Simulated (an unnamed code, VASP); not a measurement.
## Two plane-wave programs on Ta4Ga

```
Ta Ga
1.0
     3.90846    0.00000    0.00000
    -1.95423    3.38482    0.00000
     0.00000    0.00000    7.00179
Ta Ga
4 1
Direct
  0.33333 0.66667 0.50000
  0.00000 0.00000 0.28523
  0.00000 0.00000 0.71477
  0.66667 0.33333 0.50000
  0.00000 0.00000 0.00000
```

Alike in both runs: task relaxation of cell and atoms; functional PBE; k mesh 6 × 6 × 4; occupations gaussian, width 0.1 eV; no spin polarisation.

|  | VASP | unnamed code |
| --- | --- | --- |
| version | VASP 6.6.1 | unnamed code |
| potentials or method | VASP PAW PBE potentials, release 64 (Ta_pv, Ga_d), cutoff 600 eV | scalar-relativistic, plane waves, PAW |
| valence electrons in the cell | 57 | 65 |

```tsv
	VASP	unnamed code	unnamed code less VASP
gap on the k mesh at the Fermi level, each at its own relaxed structure (eV)	none	none	-
relaxed volume (Å³/atom)	29.95	30.00	+0.050
relaxed length of the cell vector where the two differ most in proportion (Å)	4.645	4.650	+0.0053
```

A gap of «none» marks a metal or a gap that the smearing closes. VASP's potentials hold 57 valence electrons a cell and the unnamed code's 65, so a difference there can come from the potentials and not from the codes.

Spin-orbit coupling is off throughout. Noted on VASP's run: the volume moved by over 15 %.

How long it took:

- unnamed code: 41 s of wall time on 1 thread of an Intel Xeon 6975P-C (Granite Rapids), started by `dft run input.yaml --threads 1 --pin off --max-ram 2560MiB --backend cpu --events-out ev --progress --plain --runs-dir out`.

Each run was timed once on a host shared with other jobs, which can slow it. The unnamed code's time covers its whole relaxation, of 13 steps. The unnamed code was a development build. These times show the scale of the cost.
